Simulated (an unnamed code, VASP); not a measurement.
Si5N in VASP and in the unnamed code

Contents of INCAR:

```
PREC = Accurate ; ENCUT = 600
EDIFF = 1E-6 ; ISMEAR = 0
SIGMA = 0.1 ; LREAL = F
LASPH = T ; NELM = 100
ALGO = Normal ; ISIF = 3
LWAVE = F ; LCHARG = F
GGA = PE ; IBRION = 2
NSW = 100 ; EDIFFG = -0.01
```

File KPOINTS:

```
regular mesh
0
Gamma
  12 12 4
```

File POSCAR:

```
Si5N
1.0
    3.7149921498      0.0000000000      0.0000000000
   -1.8574960749      3.2172775766      0.0000000000
    0.0000000000      0.0000000000      8.5966553311
Si N
5 1
Direct
    0.3333333333      0.6666666667      0.3105111711
    0.3333333333      0.6666666667      0.5845984880
    0.6666666667      0.3333333333      0.6839288609
    0.6666666667      0.3333333333      0.9586801765
    0.0000000000      0.0000000000      0.2122448994
    0.0000000000      0.0000000000      0.0000364041
```

Input for the unnamed code:

```yaml
crystal:
  lattice:
    - [3.7149921498, 0.0, 0.0]
    - [-1.8574960749, 3.2172775766, 0.0]
    - [0.0, 0.0, 8.5966553311]
  atoms:
    - { symbol: Si, position: [0.3333333333, 0.6666666667, 0.3105111711] }
    - { symbol: Si, position: [0.3333333333, 0.6666666667, 0.584598488] }
    - { symbol: Si, position: [0.6666666667, 0.3333333333, 0.6839288609] }
    - { symbol: Si, position: [0.6666666667, 0.3333333333, 0.9586801765] }
    - { symbol: Si, position: [0.0, 0.0, 0.2122448994] }
    - { symbol: "N", position: [0.0, 0.0, 3.64041e-05] }
basis:
  ecutwfc: 420
kpoints:
  mp_grid: { grid: [12, 12, 4] }
hamiltonian:
  xc: pbe
scf:
  occupations: { method: gaussian, width: 0.1 }
output:
  forces: true
  stress: true
  eigenvalues: true
relax:
  adjacent_minimum: "off"
  f_tol: 0.01
  max_steps: 80
  cell: { stress_tol: 0.05 }
```

Change from the starting cell: built by hand: N-substituted diamond, ordered along (111) (P3m1, No. 156).

Alike in both runs: task relaxation of cell and atoms; functional PBE; k mesh 12 × 12 × 4; occupations gaussian, width 0.1 eV; no spin polarisation.

|  | VASP | unnamed code |
| --- | --- | --- |
| version | VASP 6.6.1 | unnamed code |
| potentials or method | VASP PAW PBE potentials, release 64 (Si, N) | scalar-relativistic, plane waves, PAW |
| plane-wave cutoff (eV) | 600 | 420 |
| valence electrons in the cell | 25 | 25 |

The unnamed code gave:

| Item | Value |
| --- | --- |
| gap on the k mesh at the Fermi level, each at its own relaxed structure (eV) | none |
| relaxed volume (Å³/atom) | 17.10 |
| relaxed length of the cell vector where the two differ most in proportion (Å) | 3.710 |

Q: What did VASP give for the same quantities?

A: gap on the k mesh at the Fermi level, each at its own relaxed structure (eV): none; relaxed volume (Å³/atom): 17.09; relaxed length of the cell vector where the two differ most in proportion (Å): 3.708.

A gap of «none» marks a metal or a gap that the smearing closes.

Run times:

- unnamed code: 27 s of wall time on 1 thread of an AMD EPYC 9R45 (Zen 5), started by `dft run input.yaml --threads 1 --pin off --max-ram 2560MiB --backend cpu --events-out ev --progress --plain --runs-dir out`.

Each run was timed once on a shared host, so it is rough. The unnamed code's time covers its whole relaxation, of 5 steps. The unnamed code was a development build.
